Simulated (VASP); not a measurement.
# SnB17N18 (a cell with a defect) in VASP: further runs, part 2 of 2

VASP 6.6.1.

### 3 Relaxation of the atoms, PBE

Input file INCAR:

```
  ALGO = Normal
  EDIFF = 1E-7
  EDIFFG = -0.03
  ENCUT = 520
  GGA = PE
  GGA_COMPAT = F
  IBRION = 2
  ISIF = 2
  ISMEAR = -1
  LASPH = T
  LCHARG = F
  LREAL = Auto
  LWAVE = F
  NELM = 120
  NELMIN = 4
  NSW = 100
  PREC = Accurate
  SIGMA = 0.01
```

Input file KPOINTS:

```
Automatic mesh
0
Gamma
  1 1 1
  0.25 0.25 0.25
```

Input file POSCAR:

```
SnB17N18
1.0
    7.4650312800      0.0000000000      0.0000000000
   -3.7325156400      6.4649067300      0.0000000000
    0.0000000000      0.0000000000      6.4954828800
B N Sn
17 18 1
Direct
    0.1111111100      0.2222222200      0.2500000000
    0.2222222200      0.1111111100      0.7500000000
    0.1111111100      0.5555555600      0.2500000000
    0.2222222200      0.4444444400      0.7500000000
    0.1111111100      0.8888888900      0.2500000000
    0.2222222200      0.7777777800      0.7500000000
    0.4444444400      0.2222222200      0.2500000000
    0.5555555600      0.1111111100      0.7500000000
    0.4444444400      0.5555555600      0.2500000000
    0.4444444400      0.8888888900      0.2500000000
    0.5555555600      0.7777777800      0.7500000000
    0.7777777800      0.2222222200      0.2500000000
    0.8888888900      0.1111111100      0.7500000000
    0.7777777800      0.5555555600      0.2500000000
    0.8888888900      0.4444444400      0.7500000000
    0.7777777800      0.8888888900      0.2500000000
    0.8888888900      0.7777777800      0.7500000000
    0.1111111100      0.2222222200      0.7500000000
    0.2222222200      0.1111111100      0.2500000000
    0.1111111100      0.5555555600      0.7500000000
    0.2222222200      0.4444444400      0.2500000000
    0.1111111100      0.8888888900      0.7500000000
    0.2222222200      0.7777777800      0.2500000000
    0.4444444400      0.2222222200      0.7500000000
    0.5555555600      0.1111111100      0.2500000000
    0.4444444400      0.5555555600      0.7500000000
    0.5555555600      0.4444444400      0.2500000000
    0.4444444400      0.8888888900      0.7500000000
    0.5555555600      0.7777777800      0.2500000000
    0.7777777800      0.2222222200      0.7500000000
    0.8888888900      0.1111111100      0.2500000000
    0.7777777800      0.5555555600      0.7500000000
    0.8888888900      0.4444444400      0.2500000000
    0.7777777800      0.8888888900      0.7500000000
    0.8888888900      0.7777777800      0.2500000000
    0.5555555600      0.4444444400      0.7500000000
```

Potentials or basis: VASP PAW PBE potentials, release 64 (B, N, Sn_d).

On the command line:

```
$ cat potpaw_PBE.64/B/POTCAR potpaw_PBE.64/N/POTCAR potpaw_PBE.64/Sn_d/POTCAR > POTCAR
$ mpirun -np 1 vasp_std > vasp.out
```

OUTCAR:

```text
EDIFF = 1E-7
   EDIFFG = -0.03
   ENCUT = 520
   GGA = PE
   IBRION = 2
   ISIF = 2
   ISMEAR = -1
   LASPH = T
   LREAL = Auto
   NELM = 120
   NELMIN = 4
   NSW = 100
   PREC = Accurate

 ion  position               nearest neighbor table
   1  0.111  0.222  0.250-  19 1.44  31 1.44  21 1.44
   2  0.222  0.111  0.750-  18 1.44  24 1.44  22 1.44  36 2.49
   3  0.111  0.556  0.250-  33 1.44  23 1.44  21 1.44
   4  0.222  0.444  0.750-  26 1.44  18 1.44  20 1.44  36 2.49
   5  0.111  0.889  0.250-  23 1.44  35 1.44  19 1.44
   6  0.222  0.778  0.750-  22 1.44  28 1.44  20 1.44
   7  0.444  0.222  0.250-  19 1.44  27 1.44  25 1.44
   8  0.556  0.111  0.750-  30 1.44  28 1.44  24 1.44  36 2.49
   9  0.444  0.556  0.250-  21 1.44  29 1.44  27 1.44
  10  0.444  0.889  0.250-  23 1.44  25 1.44  29 1.44
  11  0.556  0.778  0.750-  34 1.44  26 1.44  28 1.44  36 2.49
  12  0.778  0.222  0.250-  31 1.44  25 1.44  33 1.44
  13  0.889  0.111  0.750-  30 1.44  18 1.44  34 1.44
  14  0.778  0.556  0.250-  27 1.44  35 1.44  33 1.44
  15  0.889  0.444  0.750-  20 1.44  30 1.44  32 1.44  36 2.49
  16  0.778  0.889  0.250-  35 1.44  29 1.44  31 1.44
  17  0.889  0.778  0.750-  34 1.44  22 1.44  32 1.44  36 2.49
  18  0.111  0.222  0.750-   2 1.44  13 1.44   4 1.44
  19  0.222  0.111  0.250-   1 1.44   7 1.44   5 1.44
  20  0.111  0.556  0.750-  15 1.44   6 1.44   4 1.44
  21  0.222  0.444  0.250-   9 1.44   1 1.44   3 1.44
[... 454 lines left out ...]
  energy  without entropy=     -298.1753098506  energy(sigma->0) =     -298.18224132

[... ionic steps 4 to 11 ...]

--------------------------------------- Ionic step       12  -------------------------------------------

 number of electron     155.0000003 magnetization

------------------------ aborting loop because EDIFF is reached ----------------------------------------
[... 135 lines left out ...]
--------------------------------------- Ionic step       14  -------------------------------------------

 number of electron     155.0000003 magnetization

 Free energy of the ion-electron system (eV)
  ---------------------------------------------------
  ext. energy  EPLUGINS =         0.00000000
  ---------------------------------------------------
  free energy    TOTEN  =      -299.52402972 eV

  energy without entropy =     -299.51013655  energy(sigma->0) =     -299.51708314

 E-fermi :   7.6302     XC(G=0): -10.4891

 val. band max:        2.9388090624   @ k =   0.2500   0.2500   0.2500
 cond. band min:       7.6302076250   @ k =   0.2500   0.2500   0.2500
 fundamental gap:      4.6913985626
 Fermi energy:         7.6302014379

 k-point     1 :       0.2500    0.2500    0.2500
  band No.  band energies     occupation
      1     -17.2980      2.00000
      2     -17.2884      2.00000
      3     -17.1936      2.00000
      4     -16.4260      2.00000
      5     -16.4259      2.00000
      6     -14.5891      2.00000
[... 81 lines left out ...]
     88      10.0434      0.00000
     89      10.1236      0.00000
 [bands above 89 left out]

------------------------ aborting loop because EDIFF is reached ----------------------------------------

  FORCE on cell =-STRESS in cart. coord.  units (eV):
  Direction    XX          YY          ZZ          XY          YZ          ZX
  --------------------------------------------------------------------------------------
  -------------------------------------------------------------------------------------
  Total       80.4871871     80.4871871      7.6275525      0.0000000      0.0000000      0.0000000
  in kB      411.3694104    411.3694106     38.9843638      0.0000000      0.0000000      0.0000000
  external PRESSURE =     287.2410616 kB  Pullay stress =       0.0000000 kB
[... 51 lines left out ...]
  FREE ENERGIE OF THE ION-ELECTRON SYSTEM (eV)
  ---------------------------------------------------
  free  energy   TOTEN  =      -299.5240297248 eV

  energy  without entropy=     -299.5101365456  energy(sigma->0) =     -299.51708314

 reached required accuracy - stopping structural energy minimisation
```

Wall time 28 min (1 thread of Intel Xeon 8259CL, shared host); peak memory 0.43 GiB.

What came out:

```
Free energy                  : -299.5240 eV
Pressure after relaxing      : 28.7 GPa
Largest force after relaxing : 0.012 eV/Å
Band gap on the k mesh       : zero (an odd number of electrons rules out a gap without spin polarisation)
```

Forces on the atoms (eV/Å):
```
B    0.000  0.000  0.000
B   -0.002  0.004  0.000
B    0.000 -0.001  0.000
B    0.003 -0.004  0.000
B   -0.001  0.000  0.000
B    0.000  0.000  0.000
B    0.000 -0.003  0.000
B    0.002  0.004  0.000
B   -0.003  0.001  0.000
B    0.001  0.000  0.000
B    0.005 -0.001  0.000
B    0.000  0.000  0.000
B    0.000  0.000  0.000
B    0.003  0.001  0.000
B   -0.003 -0.004  0.000
B    0.000  0.001  0.000
B   -0.005 -0.001  0.000
N    0.010  0.006  0.000
N    0.001  0.000  0.000
N    0.000  0.001  0.000
N    0.001  0.000  0.000
N    0.001  0.000  0.000
N    0.000  0.000  0.000
N    0.000 -0.007  0.000
N   -0.001  0.000  0.000
N   -0.006  0.004  0.000
N    0.000  0.000  0.000
N   -0.001  0.000  0.000
N    0.000 -0.001  0.000
N   -0.010  0.006  0.000
N    0.000  0.000  0.000
N    0.006  0.004  0.000
N   -0.001  0.000  0.000
N    0.000 -0.012  0.000
N    0.000 -0.001  0.000
Sn   0.000  0.000  0.000
```

Final structure:
```yaml
crystal:
  lattice:
    - [7.46503, 0.00000, 0.00000]
    - [-3.73252, 6.46491, 0.00000]
    - [0.00000, 0.00000, 6.49548]
  atoms:
    - { symbol: B, position: [0.11098, 0.22216, 0.25000] }
    - { symbol: B, position: [0.21004, 0.09922, 0.75000] }
    - { symbol: B, position: [0.11127, 0.55587, 0.25000] }
    - { symbol: B, position: [0.21004, 0.44416, 0.75000] }
    - { symbol: B, position: [0.11127, 0.88873, 0.25000] }
    - { symbol: B, position: [0.22222, 0.77778, 0.75000] }
    - { symbol: B, position: [0.44387, 0.22108, 0.25000] }
    - { symbol: B, position: [0.55584, 0.09922, 0.75000] }
    - { symbol: B, position: [0.44387, 0.55613, 0.25000] }
    - { symbol: B, position: [0.44413, 0.88873, 0.25000] }
    - { symbol: B, position: [0.55584, 0.78996, 0.75000] }
    - { symbol: B, position: [0.77784, 0.22216, 0.25000] }
    - { symbol: B, position: [0.88889, 0.11111, 0.75000] }
    - { symbol: B, position: [0.77892, 0.55613, 0.25000] }
    - { symbol: B, position: [0.90078, 0.44416, 0.75000] }
    - { symbol: B, position: [0.77784, 0.88902, 0.25000] }
    - { symbol: B, position: [0.90078, 0.78996, 0.75000] }
    - { symbol: N, position: [0.11077, 0.22205, 0.75000] }
    - { symbol: N, position: [0.22217, 0.11105, 0.25000] }
    - { symbol: N, position: [0.11210, 0.55754, 0.75000] }
    - { symbol: N, position: [0.22217, 0.44445, 0.25000] }
    - { symbol: N, position: [0.11210, 0.88790, 0.75000] }
    - { symbol: N, position: [0.22222, 0.77778, 0.25000] }
    - { symbol: N, position: [0.41719, 0.16771, 0.75000] }
    - { symbol: N, position: [0.55555, 0.11105, 0.25000] }
    - { symbol: N, position: [0.41719, 0.58281, 0.75000] }
    - { symbol: N, position: [0.55556, 0.44444, 0.25000] }
    - { symbol: N, position: [0.44246, 0.88790, 0.75000] }
    - { symbol: N, position: [0.55555, 0.77783, 0.25000] }
    - { symbol: N, position: [0.77795, 0.22205, 0.75000] }
    - { symbol: N, position: [0.88889, 0.11111, 0.25000] }
    - { symbol: N, position: [0.83229, 0.58281, 0.75000] }
    - { symbol: N, position: [0.88895, 0.44445, 0.25000] }
    - { symbol: N, position: [0.77795, 0.88923, 0.75000] }
    - { symbol: N, position: [0.88895, 0.77783, 0.25000] }
    - { symbol: Sn, position: [0.55556, 0.44444, 0.75000] }
```

Caveat: the k points lie up to 0.97 Å⁻¹ apart, too coarse for converged energies and pressures of a metal; spin-orbit coupling is left out, which moves the levels of the heavy elements; an odd number of electrons without spin polarisation forces a metal; a magnetic or distorted state may lie lower.

The gap in the log of VASP goes by the Fermi energy; the results here count the filled bands.